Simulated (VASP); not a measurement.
# Hf in VASP: a series of runs

The runs below take Hf through single point, with PBE, r2SCAN0, r2SCANh, PBE0, B3LYP5.

Everything below comes from runs of VASP 6.6.1. Logs are shortened: lines on timing, memory, paths and dates and some standing lists are left out, and cuts for length are marked.

### 1 The cell of the first run

The typed cell holds 2 atoms: a = 3.197 Å, b = 3.197 Å, c = 5.058 Å, α = 90.00°, β = 90.00°, γ = 120.00°.

### 2 Single point, PBE (atoms moved at random)

The input, INCAR:

```
SYSTEM = Hf
ALGO = Normal ; EDIFF = 1E-7
ENCUT = 400 ; ISIF = 2
ISMEAR = 1 ; LASPH = .True.
LCHARG = .False. ; LREAL = .False.
LWAVE = .False. ; NELM = 100
PREC = Accurate ; SIGMA = 0.1
```

The input, KPOINTS:

```
k-points
0
Gamma
  8 8 5
```

The input, POSCAR:

```
Hf
1.0
    3.1967000000      0.0000000000      0.0000000000
   -1.5983500000      2.7684234083      0.0000000000
    0.0000000000      0.0000000000      5.0578000000
Hf
2
Direct
    0.6566540000      0.3281700000      0.7511400000
    0.3323080000      0.6619140000      0.2498580000
```

Potentials or basis: VASP PAW PBE potentials, release 64 (Hf_pv).

Launch:

```
$ cat potpaw_PBE.64/Hf_pv/POTCAR > POTCAR
$ mpirun -np 1 vasp_std > vasp.out
```

OUTCAR:

```text
SYSTEM = Hf
   EDIFF = 1E-7
   ENCUT = 400
   ISIF = 2
   ISMEAR = 1
   LASPH = .True.
   LREAL = .False.
   NELM = 100
   PREC = Accurate

 Found    162 irreducible k-points:

 Following reciprocal coordinates:
            Coordinates               Weight
  0.000000  0.000000  0.000000      1.000000
  0.125000  0.000000  0.000000      2.000000
  0.000000  0.125000  0.000000      2.000000
 -0.125000  0.125000  0.000000      2.000000
  0.250000  0.000000  0.000000      2.000000
  0.000000  0.250000  0.000000      2.000000
   k-points           NKPTS =    162   k-points in BZ     NKDIM =    162   number of bands    NBANDS=     14
   number of dos      NEDOS =    301   number of ions     NIONS =      2
   total plane-waves  NPLWV =  20736
   dimension x,y,z NGX =    24 NGY =   24 NGZ =   36
   dimension x,y,z NGXF=    48 NGYF=   48 NGZF=   72
   ions per type =               2
   NGX,Y,Z   is equivalent  to a cutoff of  12.48, 12.48, 11.83 a.u.
   NGXF,Y,Z  is equivalent  to a cutoff of  24.96, 24.96, 23.67 a.u.
 SYSTEM =  Hf
   PREC   = accura    normal or accurate (medium, high low for compatibility)
   ISTART =      0    job   : 0-new  1-cont  2-samecut
   ICHARG =      2    charge: 1-file 2-atom 10-const
   ISPIN  =      1    spin polarized calculation?
   LNONCOLLINEAR =      F non collinear calculations
   LSORBIT =      F    spin-orbit coupling
   LASPH  =      T    aspherical Exc in radial PAW
   ENCUT  =  400.0 eV  29.40 Ry    5.42 a.u.   5.21  5.21  8.25*2*pi/ulx,y,z
   NELM   =    100;   NELMIN=  2; NELMDL= -5     # of ELM steps
   EDIFF  = 0.1E-06   stopping-criterion for ELM
   LREAL  =      F    real-space projection
   EDIFFG = 0.1E-05   stopping-criterion for IOM
   NSW    =      0    number of steps for IOM
   IBRION =     -1    ionic relax: 0-MD 1-quasi-New 2-CG
   NFREE  =      0    steps in history (QN), initial steepest desc. (CG)
   ISIF   =      2    stress and relaxation
   ISYM   =      2    0-nonsym 1-usesym 2-fastsym
   POTIM  = 0.5000    time-step for ionic-motion
   TEBEG  =    0.0;   TEEND  =   0.0 temperature during run

   SCALEE = 1.0000    scale energy and forces
   PSTRESS=    0.0 pullay stress
   NELECT =      20.0000    total number of electrons
   NUPDOWN=      -1.0000    fix difference up-down
   EMIN   =  10.00;   EMAX   =-10.00  energy-range for DOS
   EFERMI =   0.00;   METHOD = LEGACY
   ISMEAR =     1;   SIGMA  =   0.10  broadening in eV -4-tet -1-fermi 0-gaus
   EFERMI_NEDOS =   21; number of points for ismear=-14 and -15
   IALGO  =     38    algorithm
   IMIX   =      4    mixing-type and parameters
     AMIX     =   0.40;   BMIX     =  1.00
     AMIX_MAG =   1.60;   BMIX_MAG =  1.00
  volume/ion in A,a.u.               =      22.38       151.03
  Fermi-wavevector in a.u.,A,eV,Ry     =   1.251563  2.365112 21.312311  1.566411
  Thomas-Fermi vector in A             =   2.385505
   LORBIT       =      0    0 simple, 1 ext, 2 COOP (PROOUT), +10 PAW based schemes
   GGA     = PE    functional components
   LHFCALC =     F    Hartree Fock is set to
   AEXX    =    0.0000 exact exchange contribution
   IVDW    =     0    specifies the selected vdW correction
   LEPSILON=     F    determine dielectric tensor
   LRPA    =     F    only Hartree local field effects (RPA)

   CSHIFT  =0.1000    complex shift for real part using Kramers Kronig

   OMEGAMAX=  -1.0    maximum frequency
 non-spin polarized calculation
 Methfessel and Paxton  Order N= 1 SIGMA  =   0.10
  energy-cutoff  :      400.00
  volume of cell :       44.76
 maximum number of plane-waves:       823
 NGX is ok and might be reduce to    24

 number of electron      19.9999998 magnetization

 Free energy of the ion-electron system (eV)
  ---------------------------------------------------
  ext. energy  EPLUGINS =         0.00000000
  ---------------------------------------------------
  free energy    TOTEN  =       -19.85333818 eV

  energy without entropy =      -19.85465206  energy(sigma->0) =      -19.85377614

 E-fermi :   4.9989     XC(G=0): -11.2822

 val. band max:        4.9883753485   @ k =  -0.1250   0.1250   0.0000
 cond. band min:       4.9992745443   @ k =  -0.2500  -0.2500   0.4000
 fundamental gap:      0.0108991957
 Fermi energy:         4.9989055483

 k-point     1 :       0.0000    0.0000    0.0000
  band No.  band energies     occupation
      1     -26.1691      2.00000
      2     -25.4242      2.00000
      3     -25.4156      2.00000
      4     -25.3033      2.00000
      5     -25.2960      2.00000
      6     -25.2888      2.00000
      7      -2.4636      2.00000
      8       1.2102      2.00000
      9       5.5535     -0.00000
     10       6.0791     -0.00000
     11       6.1157     -0.00000
     12       6.3621     -0.00000
     13       6.8926     -0.00000
     14       6.9498     -0.00000

 k-point     2 :       0.1250    0.0000    0.0000
  band No.  band energies     occupation
      1     -26.1301      2.00000
      2     -25.5001      2.00000
      3     -25.4508      2.00000
      4     -25.3821      2.00000
      5     -25.3211      2.00000
      6     -25.3011      2.00000
      7      -1.9996      2.00000
      8       1.6571      2.00000
      9       4.9618      1.58314
     10       5.2610     -0.00132
     11       6.4206     -0.00000
     12       6.5236     -0.00000
     13       7.0087      0.00000
     14       7.0887      0.00000
[... 37 lines left out ...]
      1     -26.0256      2.00000
      2     -25.7032      2.00000
      3     -25.5802      2.00000
      4     -25.5132      2.00000
      5     -25.3742      2.00000
      6     -25.3326      2.00000
      7      -0.7657      2.00000
      8       2.5422      2.00000
      9       3.8374      2.00000
     10       4.3892      2.00000
     11       5.7254     -0.00000
     12       6.4055     -0.00000
     13       6.4729     -0.00000
     14       7.7937      0.00000

 k-point     6 :       0.0000    0.2500    0.0000
  band No.  band energies     occupation
      1     -26.0221      2.00000
      2     -25.7047      2.00000
      3     -25.5797      2.00000
      4     -25.5106      2.00000
      5     -25.3779      2.00000
      6     -25.3345      2.00000
      7      -0.7619      2.00000
      8       2.5589      2.00000
      9       3.8699      2.00000
     10       4.3726      2.00000
     11       5.7126     -0.00000
     12       6.3760     -0.00000
     13       6.4528     -0.00000
     14       7.8098      0.00000

 [... further k-points ...]
[... 5 lines left out ...]
  --------------------------------------------------------------------------------------
  -------------------------------------------------------------------------------------
  Total        0.1158254      0.1198996      0.1613489     -0.0677967     -0.0000640     -0.0027796
  in kB        4.1458954      4.2917276      5.7753792     -2.4267385     -0.0022919     -0.0994932
  external PRESSURE =       4.7376674 kB  Pullay stress =       0.0000000 kB

 VOLUME and BASIS-vectors are now :
 -----------------------------------------------------------------------------
  energy-cutoff  :      400.00
  volume of cell :       44.76
      direct lattice vectors                 reciprocal lattice vectors
     3.196700000  0.000000000  0.000000000     0.312822598  0.180608211  0.000000000
    -1.598350000  2.768423408  0.000000000     0.000000000  0.361216423  0.000000000
     0.000000000  0.000000000  5.057800000     0.000000000  0.000000000  0.197714421

 POSITION                                       TOTAL-FORCE (eV/Angst)
 -----------------------------------------------------------------------------------
      1.57460      0.90851      3.79912         0.067954      0.002874     -0.015486
      0.00432      1.83246      1.26373        -0.067954     -0.002874      0.015486
 -----------------------------------------------------------------------------------
    total drift:                                0.000002      0.000001     -0.000005

  FREE ENERGIE OF THE ION-ELECTRON SYSTEM (eV)
  ---------------------------------------------------
  free  energy   TOTEN  =       -19.8533381824 eV

  energy  without entropy=      -19.8546520627  energy(sigma->0) =      -19.85377614
```

OSZICAR:

```text
N       E                     dE             d eps       ncg     rms          rms(c)
DAV:   1     0.404404008836E+02    0.40440E+02   -0.10368E+04  4624   0.112E+03
DAV:   2    -0.187767034461E+02   -0.59217E+02   -0.58011E+02  5640   0.238E+02
DAV:   3    -0.205596408404E+02   -0.17829E+01   -0.17433E+01  6144   0.284E+01
DAV:   4    -0.205756096046E+02   -0.15969E-01   -0.15962E-01  5292   0.342E+00
DAV:   5    -0.205758778670E+02   -0.26826E-03   -0.26822E-03  6290   0.347E-01    0.654E+01
DAV:   6    -0.200485728114E+02    0.52731E+00   -0.50771E-01  4824   0.549E+00    0.389E+01
DAV:   7    -0.198641154598E+02    0.18446E+00   -0.87399E-01  4818   0.690E+00    0.190E+00
DAV:   8    -0.198531976926E+02    0.10918E-01   -0.56686E-02  4998   0.182E+00    0.587E-01
DAV:   9    -0.198533535450E+02   -0.15585E-03   -0.14734E-03  6384   0.311E-01    0.212E-01
DAV:  10    -0.198533334302E+02    0.20115E-04   -0.39416E-05  5210   0.511E-02    0.117E-01
DAV:  11    -0.198533381536E+02   -0.47234E-05   -0.79602E-06  5838   0.241E-02    0.919E-03
DAV:  12    -0.198533381824E+02   -0.28834E-07   -0.86666E-07  5532   0.714E-03
   1 F= -.19853338E+02 E0= -.19853776E+02  d E =0.131388E-02
```

stdout:

```text
POSCAR found type information on POSCAR Hf
 POSCAR found :  1 types and       2 ions
 scaLAPACK will be used
 LDA part: xc-table for (Slater+PW92), standard interpolation
 POSCAR, INCAR and KPOINTS ok, starting setup
 FFT: planning ... GRIDC
 FFT: planning ... GRID_SOFT
 FFT: planning ... GRID
 WAVECAR not read
 entering main loop
```

It took 58 s on 1 thread of Intel Xeon Platinum 8259CL at 2.50GHz (Skylake/Cascade Lake), shared host; peak memory 0.19 GiB.

What came out:

| Property | Result |
| --- | --- |
| Free energy | -19.8533 eV |
| Pressure | 0.5 GPa |
| Largest force | 0.070 eV/Å |
| Band gap on the k mesh | zero (bands 10 and 11 overlap by 1.42 eV) |

Forces in eV/Å, atoms in the order of the input:
```
Hf   0.068  0.003 -0.015
Hf  -0.068 -0.003  0.015
```

Stress tensor (GPa, compression positive):
```
 0.41 -0.24 -0.01
-0.24  0.43  0.00
-0.01  0.00  0.58
```

Caveat: the cell differs from its parent crystal (atoms moved at random); spin-orbit coupling is left out, which moves the levels of the heavy elements.

### 3 Single point, r2SCAN0

The input, POSCAR:

```
Hf
1.0
    3.1967000000      0.0000000000      0.0000000000
   -1.5983500000      2.7684234083      0.0000000000
    0.0000000000      0.0000000000      5.0578000000
Hf
2
Direct
    0.6666666667      0.3333333333      0.7500000000
    0.3333333333      0.6666666667      0.2500000000
```

The input, INCAR.step1:

```
PREC = Accurate ; ENCUT = 520
EDIFF = 1E-5 ; ISMEAR = -1
SIGMA = 0.05 ; LREAL = F
LASPH = T ; NELM = 80
ALGO = Normal ; ISIF = 2
LWAVE = T ; LCHARG = F
GGA = PE ; NBANDS = 17
```

The input, INCAR.step2:

```
PREC = Accurate ; ENCUT = 520
EDIFF = 1E-6 ; ISMEAR = -1
SIGMA = 0.05 ; LREAL = F
LASPH = T ; NELM = 80
ALGO = Normal ; ISIF = 2
LWAVE = F ; LCHARG = F
METAGGA = R2SCAN ; LHFCALC = T
AEXX = 0.25 ; LMIXTAU = T
PRECFOCK = Normal ; ISTART = 1
NBANDS = 17
```

The input, KPOINTS:

```
Automatic mesh
0
Gamma
  5 5 3
```

Potentials or basis: VASP PAW PBE potentials, release 64 (Hf_pv).

Launch:

```
$ cat potpaw_PBE.64/Hf_pv/POTCAR > POTCAR
$ cp INCAR.step1 INCAR
$ mpirun -np 1 vasp_std > vasp.out
$ cp INCAR.step2 INCAR
$ mpirun -np 1 vasp_std > vasp.out
```

OUTCAR:

```text
PREC = Accurate
   ENCUT = 520
   EDIFF = 1E-6
   ISMEAR = -1
   LREAL = F
   LASPH = T
   NELM = 80
   ISIF = 2
   METAGGA = R2SCAN
   LHFCALC = T
   AEXX = 0.25
   PRECFOCK = Normal
   ISTART = 1

 ion  position               nearest neighbor table
   1  0.667  0.333  0.750-   2 3.13   2 3.13   2 3.13   2 3.13   2 3.13   2 3.13
   2  0.333  0.667  0.250-   1 3.13   1 3.13   1 3.13   1 3.13   1 3.13   1 3.13

  LATTYP: Found a hexagonal cell.
 ALAT       =     3.1967000000
 C/A-ratio  =     1.5821941377

  Lattice vectors:

 A1 = (   3.1967000000,   0.0000000000,   0.0000000000)
 A2 = (  -1.5983500000,   2.7684234083,   0.0000000000)
 A3 = (   0.0000000000,   0.0000000000,   5.0578000000)

Analysis of symmetry for initial positions (statically):
=====================================================================
 Subroutine PRICEL returns:
 Original cell was already a primitive cell.

 Routine SETGRP: Setting up the symmetry group for a
 hexagonal supercell.

[... 157 lines left out ...]
  free energy    TOTEN  =       -78.38769686 eV

  energy without entropy =      -78.37735018  energy(sigma->0) =      -78.38252352

 E-fermi :   4.9455     XC(G=0):  -9.4167

 val. band max:        4.5629150231   @ k =   0.4000   0.2000   0.3333
 cond. band min:       4.9801838983   @ k =   0.2000   0.0000   0.3333
 fundamental gap:      0.4172688752
 Fermi energy:         4.9454567970

 k-point     1 :       0.0000    0.0000    0.0000
  band No.  band energies     occupation
      1     -29.8963      2.00000
      2     -29.0492      2.00000
      3     -29.0492      2.00000
      4     -28.9114      2.00000
      5     -28.9114      2.00000
      6     -28.9051      2.00000
[... 177 lines left out ...]
      4     -29.2525      2.00000
      5     -29.1375      2.00000
      6     -29.0600      2.00000
[... 9 lines left out ...]
     16      12.0194      0.00000
     17      13.3649      0.00000

------------------------ aborting loop because EDIFF is reached ----------------------------------------

  FORCE on cell =-STRESS in cart. coord.  units (eV):
  Direction    XX          YY          ZZ          XY          YZ          ZX
  --------------------------------------------------------------------------------------
  -------------------------------------------------------------------------------------
  Total       -0.3774129     -0.3774129     -0.8584799      0.0000000     -0.0000000     -0.0000000
  in kB      -13.5092516    -13.5092516    -30.7287342      0.0000000     -0.0000000     -0.0000000
  external PRESSURE =     -19.2490791 kB  Pullay stress =       0.0000000 kB

 VOLUME and BASIS-vectors are now :
 -----------------------------------------------------------------------------
  energy-cutoff  :      520.00
  volume of cell :       44.76
      direct lattice vectors                 reciprocal lattice vectors
     3.196700000  0.000000000  0.000000000     0.312822598  0.180608211  0.000000000
    -1.598350000  2.768423408  0.000000000     0.000000000  0.361216423  0.000000000
     0.000000000  0.000000000  5.057800000     0.000000000  0.000000000  0.197714421

 POSITION                                       TOTAL-FORCE (eV/Angst)
 -----------------------------------------------------------------------------------
      1.59835      0.92281      3.79335        -0.000000      0.000000      0.000000
     -0.00000      1.84562      1.26445         0.000000     -0.000000     -0.000000
 -----------------------------------------------------------------------------------
    total drift:                               -0.000000      0.000000      0.000000

  FREE ENERGIE OF THE ION-ELECTRON SYSTEM (eV)
  ---------------------------------------------------
  free  energy   TOTEN  =       -78.3876968588 eV

  energy  without entropy=      -78.3773501783  energy(sigma->0) =      -78.38252352
```

OUTCAR.step1:

```text
PREC = Accurate
   ENCUT = 520
   EDIFF = 1E-5
   ISMEAR = -1
   LREAL = F
[... 408 lines left out ...]
      1.59835      0.92281      3.79335         0.000000     -0.000000      0.000000
     -0.00000      1.84562      1.26445         0.000000      0.000000      0.000000
 -----------------------------------------------------------------------------------
    total drift:                               -0.000000      0.000000     -0.000000

  FREE ENERGIE OF THE ION-ELECTRON SYSTEM (eV)
  ---------------------------------------------------
  free  energy   TOTEN  =       -19.8595612496 eV

  energy  without entropy=      -19.8378764960  energy(sigma->0) =      -19.84871887
```

It took 28 min on 1 thread of Intel Xeon Platinum 8375C at 2.90GHz (Ice Lake), shared host; peak memory 0.17 GiB.

Results:

```
Free energy            : -78.3877 eV
Pressure               : -1.9 GPa
Band gap on the k mesh : zero (bands 10 and 11 overlap by 2.28 eV)
```

Stress tensor (GPa, compression positive):
```
-1.35  0.00  0.00
 0.00 -1.35  0.00
 0.00  0.00 -3.07
```

Caveat: the k points lie up to 0.45 Å⁻¹ apart, too coarse for converged energies and pressures of a metal; the PAW data sets were made with another functional, which shifts forces and pressure a little; spin-orbit coupling is left out, which moves the levels of the heavy elements.

(Part 1 of 3 ends here.)

The gap in the log of VASP goes by the Fermi energy; the results here count the filled bands.